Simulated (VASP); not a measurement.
The system is ZrC.

```
CELL_PARAMETERS angstrom
0.00000 2.35021 2.35021
2.35021 0.00000 2.35021
2.35021 2.35021 0.00000
ATOMIC_POSITIONS crystal
Zr 0.50000 0.50000 0.50000
C 0.00000 0.00000 0.00000
```

Program: VASP 6.6.1. Alike in all runs: task single point; potentials or basis VASP PAW PBE potentials, release 64 (Zr_sv, C); no spin polarisation; cell as given; k mesh 8 × 8 × 8; cutoff (eV) 600; smearing gaussian 0.05 eV.

Task: Order these runs on this cell by their pressure, lowest first.
A. level revPBE
B. level PBE
C. level PBEsol

Result: C (-4.3 GPa), B (1.4 GPa), A (3.7 GPa).

Caveats: the PAW data sets were made with another functional, which shifts forces and pressure a little (at least some runs); the cell stands under pressure (at least some runs); the cell stands under tension (at least some runs).

Wall-clock times with 2 atoms in the input: PBEsol single point, 12 s; revPBE single point, 20 s; PBE single point, 22 s. They ran on one MPI rank of Intel Xeon 8481C. The times give a sense of scale, and aren't a controlled comparison. The hosts were shared with other jobs.
